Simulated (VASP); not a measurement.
# Ni (Im-3m) in VASP: notebook

Ni is run at these levels: LDA; tasks: single point.

Program: VASP 6.6.1. These are calculated values, not measurements. Logs are shortened: lines on timing, memory, paths and dates and some standing lists are left out, and cuts for length are marked.

### 1 The cell of the first run

Symmetry: Im-3m, No. 229, cubic system. Conventional cell: a = 2.457 Å, b = 2.457 Å, c = 2.457 Å, α = 90.00°, β = 90.00°, γ = 90.00°. Ni (site symmetry m-3m) has 14 Ni at 2.13 to 2.46 Å within 2.8 Å.

This isn't the form of Ni at room conditions, which is fcc.

### 2 Single point, LDA (7.42 Å³/atom)

Contents of INCAR:

```
PREC     = Accurate       # precision mode
ENCUT    = 520            # plane-wave cutoff, eV
EDIFF    = 1E-7           # SCF threshold, eV
ISMEAR   = -1             # smearing method
SIGMA    = 0.05           # smearing width, eV
LREAL    = F              # projectors in reciprocal space
LASPH    = T              # aspherical terms in the spheres
NELM     = 80             # most SCF steps
ALGO     = Normal         # electronic algorithm
ISIF     = 2              # what is computed and relaxed
LWAVE    = F              # write WAVECAR
LCHARG   = F              # write CHGCAR
GGA      = CA             # functional
NBANDS   = 11             # bands
```

Contents of KPOINTS:

```
regular mesh
0
Gamma
  17 17 17
```

Contents of POSCAR:

```
Ni
1.0
   -1.2286065031      1.2286065031      1.2286065031
    1.2286065031     -1.2286065031      1.2286065031
    1.2286065031      1.2286065031     -1.2286065031
Ni
1
Direct
    0.0000000000      0.0000000000      0.0000000000
```

Potentials or basis: VASP PAW LDA potentials, release 64 (Ni).

Run with:

```console
> cat potpaw_LDA.64/Ni/POTCAR > POTCAR
> mpirun -np 1 vasp_std > vasp.out
```

OUTCAR:

```text
PREC = Accurate
   ENCUT = 520
   EDIFF = 1E-7
   ISMEAR = -1
   LREAL = F
   LASPH = T
   NELM = 80
   ISIF = 2
   GGA = CA

 ion  position               nearest neighbor table
   1  0.000  0.000  0.000-

  LATTYP: Found a body centered cubic cell.
 ALAT       =     2.4572130062

  Lattice vectors:

 A1 = (  -1.2286065031,   1.2286065031,   1.2286065031)
 A2 = (   1.2286065031,  -1.2286065031,   1.2286065031)
 A3 = (   1.2286065031,   1.2286065031,  -1.2286065031)

Analysis of symmetry for initial positions (statically):
=====================================================================
 Subroutine PRICEL returns:
 Original cell was already a primitive cell.

 Routine SETGRP: Setting up the symmetry group for a
 body centered cubic supercell.

 Subroutine GETGRP returns: Found 48 space group operations
 (whereof 48 operations were pure point group operations)
 out of a pool of 48 trial point group operations.

The static configuration has the point symmetry O_h .

Analysis of symmetry for dynamics (positions and initial velocities):
=====================================================================
 Subroutine PRICEL returns:
 Original cell was already a primitive cell.

 Routine SETGRP: Setting up the symmetry group for a
 body centered cubic supercell.

 Subroutine GETGRP returns: Found 48 space group operations
 (whereof 48 operations were pure point group operations)
 out of a pool of 48 trial point group operations.

The dynamic configuration has the point symmetry O_h .

 Subroutine INISYM returns: Found 48 space group operations
 (whereof 48 operations are pure point group operations),
 and found     1 'primitive' translations

----------------------------------------------------------------------------------------

                                     Primitive cell

  volume of cell :       7.4182

  direct lattice vectors                    reciprocal lattice vectors
    -1.228606503  1.228606503  1.228606503     0.000000000  0.406965126  0.406965126
     1.228606503 -1.228606503  1.228606503     0.406965126  0.000000000  0.406965126
     1.228606503  1.228606503 -1.228606503     0.406965126  0.406965126  0.000000000

  length of vectors
     2.128008886  2.128008886  2.128008886     0.575535600  0.575535600  0.575535600

  position of ions in fractional coordinates (direct lattice)
     0.000000000  0.000000000  0.000000000

  ion indices of the primitive-cell ions
   primitive index   ion index
                 1           1

----------------------------------------------------------------------------------------

 KPOINTS: regular mesh

Automatic generation of k-mesh.
 Grid dimensions read from file:
 generate k-points for:   17   17   17

 Generating k-lattice:

  Cartesian coordinates                     Fractional coordinates (reciprocal lattice)
     0.000000000  0.023939125  0.023939125     0.058823529  0.000000000  0.000000000
     0.023939125  0.000000000  0.023939125     0.000000000  0.058823529  0.000000000
     0.023939125  0.023939125  0.000000000     0.000000000  0.000000000  0.058823529

  Length of vectors
     0.033855035  0.033855035  0.033855035

  Shift w.r.t. Gamma in fractional coordinates (k-lattice)
     0.000000000  0.000000000  0.000000000

 Subroutine IBZKPT returns following result:
 ===========================================

 Found    165 irreducible k-points:

 Following reciprocal coordinates:
            Coordinates               Weight
  0.000000  0.000000  0.000000      1.000000
  0.058824  0.000000  0.000000     12.000000
  0.117647  0.000000  0.000000     12.000000
  0.176471  0.000000  0.000000     12.000000
  0.235294  0.000000  0.000000     12.000000
  0.294118  0.000000  0.000000     12.000000
[... 16 lines left out ...]
  0.411765  0.117647  0.000000     48.000000
  0.176471  0.176471  0.000000     24.000000
 [... further k-points ...]
   k-points           NKPTS =    165   k-points in BZ     NKDIM =    165   number of bands    NBANDS=     11
   number of dos      NEDOS =    301   number of ions     NIONS =      1
   total plane-waves  NPLWV =   4096
   dimension x,y,z NGX =    16 NGY =   16 NGZ =   16
   dimension x,y,z NGXF=    32 NGYF=   32 NGZF=   32
   ions per type =               1
   NGX,Y,Z   is equivalent  to a cutoff of  12.50, 12.50, 12.50 a.u.
   NGXF,Y,Z  is equivalent  to a cutoff of  25.00, 25.00, 25.00 a.u.
 SYSTEM =  unknown system
   PREC   = accura    normal or accurate (medium, high low for compatibility)
   ISTART =      0    job   : 0-new  1-cont  2-samecut
   ICHARG =      2    charge: 1-file 2-atom 10-const
   ISPIN  =      1    spin polarized calculation?
   LNONCOLLINEAR =      F non collinear calculations
   LSORBIT =      F    spin-orbit coupling
   LASPH  =      T    aspherical Exc in radial PAW
   ENCUT  =  520.0 eV  38.22 Ry    6.18 a.u.   3.96  3.96  3.96*2*pi/ulx,y,z
   NELM   =     80;   NELMIN=  2; NELMDL= -5     # of ELM steps
   EDIFF  = 0.1E-06   stopping-criterion for ELM
   LREAL  =      F    real-space projection
   EDIFFG = 0.1E-05   stopping-criterion for IOM
   NSW    =      0    number of steps for IOM
   IBRION =     -1    ionic relax: 0-MD 1-quasi-New 2-CG
   NFREE  =      0    steps in history (QN), initial steepest desc. (CG)
   ISIF   =      2    stress and relaxation
   ISYM   =      2    0-nonsym 1-usesym 2-fastsym
   POTIM  = 0.5000    time-step for ionic-motion
   TEBEG  =    0.0;   TEEND  =   0.0 temperature during run
   PSTRESS=    0.0 pullay stress
   NELECT =      10.0000    total number of electrons
   NUPDOWN=      -1.0000    fix difference up-down
   EMIN   =  10.00;   EMAX   =-10.00  energy-range for DOS
   EFERMI =   0.00;   METHOD = LEGACY
   ISMEAR =    -1;   SIGMA  =   0.05  broadening in eV -4-tet -1-fermi 0-gaus
   EFERMI_NEDOS =   21; number of points for ismear=-14 and -15
   IALGO  =     38    algorithm
   IMIX   =      4    mixing-type and parameters
     AMIX     =   0.40;   BMIX     =  1.00
     AMIX_MAG =   1.60;   BMIX_MAG =  1.00
  volume/ion in A,a.u.               =       7.42        50.06
  Fermi-wavevector in a.u.,A,eV,Ry     =   1.808459  3.417492 44.498185  3.270524
  Thomas-Fermi vector in A             =   2.867532
   LORBIT       =      0    0 simple, 1 ext, 2 COOP (PROOUT), +10 PAW based schemes
   GGA     = CA    functional components
   LHFCALC =     F    Hartree Fock is set to
   AEXX    =    0.0000 exact exchange contribution
   IVDW    =     0    specifies the selected vdW correction
   LEPSILON=     F    determine dielectric tensor
   LRPA    =     F    only Hartree local field effects (RPA)
 non-spin polarized calculation
  energy-cutoff  :      520.00
  volume of cell :        7.42
 maximum number of plane-waves:       212
   NGX =  7   NGY =  7   NGZ =  7

 number of electron      10.0000006 magnetization

 Free energy of the ion-electron system (eV)
  ---------------------------------------------------
  ext. energy  EPLUGINS =         0.00000000
  ---------------------------------------------------
  free energy    TOTEN  =        -5.52482175 eV

  energy without entropy =       -5.51608189  energy(sigma->0) =       -5.52045182

 E-fermi :  15.6235     XC(G=0): -16.0337

 val. band max:       15.6119166992   @ k =  -0.2353   0.2941   0.1176
 cond. band min:      15.6426108242   @ k =  -0.2353   0.2353   0.1765
 fundamental gap:      0.0306941250
 Fermi energy:        15.6234964245

 k-point     1 :       0.0000    0.0000    0.0000
  band No.  band energies     occupation
      1       3.8756      2.00000
      2      12.3221      2.00000
      3      12.3221      2.00000
      4      12.3221      2.00000
      5      14.6538      2.00000
      6      14.6538      2.00000
      7      45.9736      0.00000
      8      45.9736      0.00000
      9      45.9736      0.00000
     10      54.3169      0.00000
     11      54.3169      0.00000

 k-point     2 :       0.0588    0.0000    0.0000
  band No.  band energies     occupation
      1       4.0689      2.00000
      2      12.2596      2.00000
      3      12.3149      2.00000
      4      12.4376      2.00000
      5      14.5868      2.00000
      6      14.6587      2.00000
      7      45.1044      0.00000
      8      45.8132      0.00000
      9      45.9821      0.00000
     10      53.6044      0.00000
     11      54.8758      0.00000

 k-point     3 :       0.1176    0.0000    0.0000
  band No.  band energies     occupation
      1       4.6329      2.00000
      2      12.0830      2.00000
      3      12.2766      2.00000
      4      12.7748      2.00000
      5      14.4313      2.00000
      6      14.6749      2.00000
      7      42.9362      0.00000
      8      45.1630      0.00000
      9      46.0044      0.00000
     10      52.8921      0.00000
     11      53.4883      0.00000

 k-point     4 :       0.1765    0.0000    0.0000
  band No.  band energies     occupation
      1       5.5133      2.00000
      2      11.8218      2.00000
      3      12.1818      2.00000
      4      13.3054      2.00000
      5      14.2970      2.00000
      6      14.7062      2.00000
      7      40.0557      0.00000
      8      43.9060      0.00000
      9      46.0331      0.00000
     10      50.7914      0.00000
     11      52.6974      0.00000

 k-point     5 :       0.2353    0.0000    0.0000
  band No.  band energies     occupation
      1       6.5882      2.00000
      2      11.5165      2.00000
      3      12.0906      2.00000
      4      13.9798      2.00000
      5      14.2725      2.00000
      6      14.7549      2.00000
      7      36.8461      0.00000
      8      42.3450      0.00000
      9      46.0617      0.00000
     10      48.2902      0.00000
     11      51.9109      0.00000
[... 211 lines left out ...]
 k-point    21 :       0.2941    0.1176    0.0000
  band No.  band energies     occupation
      1       8.6676      2.00000
      2      10.9749      2.00000
      3      12.1927      2.00000
      4      14.3500      2.00000
      5      15.0594      1.99997
      6      16.3963      0.00000
      7      30.7295      0.00000
      8      37.0284      0.00000
      9      42.3909      0.00000
     10      47.7270      0.00000
     11      54.5445      0.00000

 k-point    22 :       0.3529    0.1176    0.0000
  band No.  band energies     occupation
      1       8.8270      2.00000
      2      10.8018      2.00000
      3      12.8956      2.00000
      4      14.4999      2.00000
      5      15.2177      1.99940
      6      17.4568      0.00000
      7      28.0141      0.00000
      8      36.2572      0.00000
      9      41.3113      0.00000
     10      47.7846      0.00000
     11      54.8399      0.00000

 k-point    23 :       0.4118    0.1176    0.0000
  band No.  band energies     occupation
      1       8.8222      2.00000
      2      10.7128      2.00000
      3      13.3594      2.00000
      4      14.5593      2.00000
      5      15.3927      1.98041
      6      18.3467      0.00000
      7      26.2142      0.00000
      8      35.8516      0.00000
      9      40.7459      0.00000
     10      47.8113      0.00000
     11      55.0674      0.00000

 k-point    24 :       0.1765    0.1765    0.0000
  band No.  band energies     occupation
      1       8.0609      2.00000
      2      11.3170      2.00000
      3      11.4986      2.00000
      4      14.1108      2.00000
      5      14.9388      2.00000
      6      15.4847      1.88268
      7      35.2060      0.00000
      8      36.7378      0.00000
      9      44.0293      0.00000
     10      47.8308      0.00000
     11      53.4606      0.00000

 [... further k-points ...]

------------------------ aborting loop because EDIFF is reached ----------------------------------------

  FORCE on cell =-STRESS in cart. coord.  units (eV):
  Direction    XX          YY          ZZ          XY          YZ          ZX
  --------------------------------------------------------------------------------------
  -------------------------------------------------------------------------------------
  Total        7.3014352      7.3014352      7.3014352     -0.0000000     -0.0000000      0.0000000
  in kB     1576.9589767   1576.9589767   1576.9589767     -0.0000000     -0.0000000      0.0000000
  external PRESSURE =    1576.9589767 kB  Pullay stress =       0.0000000 kB

 VOLUME and BASIS-vectors are now :
 -----------------------------------------------------------------------------
  energy-cutoff  :      520.00
  volume of cell :        7.42
      direct lattice vectors                 reciprocal lattice vectors
    -1.228606503  1.228606503  1.228606503     0.000000000  0.406965126  0.406965126
     1.228606503 -1.228606503  1.228606503     0.406965126  0.000000000  0.406965126
     1.228606503  1.228606503 -1.228606503     0.406965126  0.406965126  0.000000000

 POSITION                                       TOTAL-FORCE (eV/Angst)
 -----------------------------------------------------------------------------------
      0.00000      0.00000      0.00000         0.000000      0.000000     -0.000000
 -----------------------------------------------------------------------------------
    total drift:                                0.000000      0.000000     -0.000000

  FREE ENERGIE OF THE ION-ELECTRON SYSTEM (eV)
  ---------------------------------------------------
  free  energy   TOTEN  =        -5.5248217508 eV

  energy  without entropy=       -5.5160818937  energy(sigma->0) =       -5.52045182
```

Run time: 12 s. Hardware: 1 thread of Intel Xeon 8259CL, shared host; peak memory 0.12 GiB.

What came out:

```yaml
Free_energy: -5.5248 eV
Pressure: 157.7 GPa
Band_gap_on_the_k_mesh: zero (bands 5 and 6 overlap by 1.80 eV)
```

Caveat: the cell stands under pressure; the run has no spin polarisation. Spin polarisation is off, so any magnetic state and its effect on volume and gap are missing.

### 3 Single point, LDA (8.05 Å³/atom)

This run uses another cell than the first one, of 8.05 Å³/atom.

Contents of INCAR:

```
  PREC = Accurate
  ENCUT = 520
  EDIFF = 1E-6
  ISMEAR = -1
  SIGMA = 0.05
  LREAL = F
  LASPH = T
  NELM = 100
  ALGO = Normal
  ISIF = 2
  LWAVE = F
  LCHARG = T
  LELF = T
  LVHAR = T
  NBANDS = 11
```

Contents of KPOINTS:

```
Automatic mesh
0
Gamma
  17 17 17
```

Contents of POSCAR:

```
Ni
1.0
   -1.2627517929      1.2627517929      1.2627517929
    1.2627517929     -1.2627517929      1.2627517929
    1.2627517929      1.2627517929     -1.2627517929
Ni
1
Direct
    0.0000000000      0.0000000000      0.0000000000
```

Potentials or basis: VASP PAW LDA potentials, release 64 (Ni).

Run with:

```console
> cat potpaw_LDA.64/Ni/POTCAR > POTCAR
> mpirun -np 1 vasp_std > vasp.out
```

Wall time 11 s (1 thread of Intel Xeon 8259CL, shared host); peak memory 0.12 GiB.

The run converged. Its results:

| Property | Result |
| --- | --- |
| Free energy | -6.0166 eV |
| Pressure | 94.3 GPa |
| Band gap on the k mesh | zero (bands 5 and 6 overlap by 1.57 eV) |

Levels at points of the mesh, in eV from the Fermi level:
| k point | band 1 | band 2 | band 3 | band 4 | band 5 | band 6 | band 7 | band 8 | band 9 | band 10 |
| --- | --- | --- | --- | --- | --- | --- | --- | --- | --- | --- |
| (0.00, 0.00, 0.00) | -11.06 | -2.93 | -2.93 | -2.93 | -0.84 | -0.84 | 29.59 | 29.59 | 29.59 | 37.04 |

Caveat: the cell stands under pressure; the run has no spin polarisation.

### 4 Single point, LDA (8.69 Å³/atom)

This run uses another cell than the first one, of 8.69 Å³/atom.

Contents of INCAR:

```
SYSTEM = Ni
ALGO = Normal ; EDIFF = 1E-6
ENCUT = 520 ; GGA = CA
ISIF = 2 ; ISMEAR = -1
LASPH = .TRUE. ; LCHARG = .FALSE.
LREAL = .FALSE. ; LWAVE = .FALSE.
NBANDS = 11 ; NELM = 100
PREC = Accurate ; SIGMA = 0.05
```

Contents of KPOINTS:

```
k-points
0
G
  17 17 17
  0 0 0
```

Contents of POSCAR:

```
Ni
1.0
   -1.2951440674      1.2951440674      1.2951440674
    1.2951440674     -1.2951440674      1.2951440674
    1.2951440674      1.2951440674     -1.2951440674
Ni
1
Direct
    0.0000000000      0.0000000000      0.0000000000
```

Run with:

```console
> cat potpaw_LDA.64/Ni/POTCAR > POTCAR
> mpirun -np 1 vasp_std > vasp.out
```

It took 24 s on 1 thread of Intel Xeon 8259CL, shared host; peak memory 0.13 GiB.

The run converged. Its results:

| Item | Value |
| --- | --- |
| Free energy | -6.3004 eV |
| Pressure | 51.5 GPa |
| Band gap on the k mesh | zero (bands 5 and 6 overlap by 1.39 eV) |

Levels at points of the mesh, in eV from the Fermi level:
```csv
k point,band 3,band 4,band 5,band 6,band 7,band 8
"(0.00, 0.00, 0.00)",-2.62,-2.62,-0.74,-0.74,28.85,28.85
```

Caveat: the cell stands under pressure; the run has no spin polarisation. Spin polarisation is off, so any magnetic state and its effect on volume and gap are missing.

### 5 Single point, LDA (9.33 Å³/atom)

This run uses another cell than the first one, of 9.33 Å³/atom.

Contents of INCAR:

```
SYSTEM = Ni
  ALGO = Normal
  EDIFF = 1E-6
  ENCUT = 520
  ISIF = 2
  ISMEAR = -1
  LASPH = .TRUE.
  LCHARG = .FALSE.
  LREAL = .FALSE.
  LWAVE = .FALSE.
  NBANDS = 11
  NELM = 100
  PREC = Accurate
  SIGMA = 0.05
```

KPOINTS is that of step 4.

Contents of POSCAR:

```
Ni
1.0
   -1.3259923559      1.3259923559      1.3259923559
    1.3259923559     -1.3259923559      1.3259923559
    1.3259923559      1.3259923559     -1.3259923559
Ni
1
Direct
    0.0000000000      0.0000000000      0.0000000000
```

Run with:

```console
> cat potpaw_LDA.64/Ni/POTCAR > POTCAR
> mpirun -np 1 vasp_std > vasp.out
```

Wall time 30 s (1 thread of Intel Xeon 8259CL, shared host); peak memory 0.12 GiB.

It converged, with:

```
Free energy            : -6.4427 eV
Pressure               : 22.2 GPa
Band gap on the k mesh : zero (bands 5 and 6 overlap by 1.23 eV)
```

Levels at points of the mesh, in eV from the Fermi level:
```tsv
k point	band 3	band 4	band 5	band 6	band 7	band 8
(0.00, 0.00, 0.00)	-2.37	-2.37	-0.66	-0.66	28.15	28.15
```

Caveat: the cell stands under pressure; the run has no spin polarisation. Spin polarisation is off, so any magnetic state and its effect on volume and gap are missing.

### 6 The runs side by side

```tsv
cell	gap on the mesh (eV)	pressure (GPa)
a = 2.128 Å, angles 109.5°, 1 atom	none	157.7
a = 2.187 Å, angles 109.5°, 1 atom	none	94.3
a = 2.243 Å, angles 109.5°, 1 atom	none	51.5
a = 2.297 Å, angles 109.5°, 1 atom	none	22.2
```

Alike in all rows: task single point; level LDA; potentials or basis VASP PAW LDA potentials, release 64 (Ni); no spin polarisation; k mesh 17 × 17 × 17; cutoff (eV) 520; smearing fermi-dirac 0.05 eV.

Caveats: the cell stands under pressure; the run has no spin polarisation.

Total energies depend on the potentials used, so only differences within one code and one set of settings carry meaning.
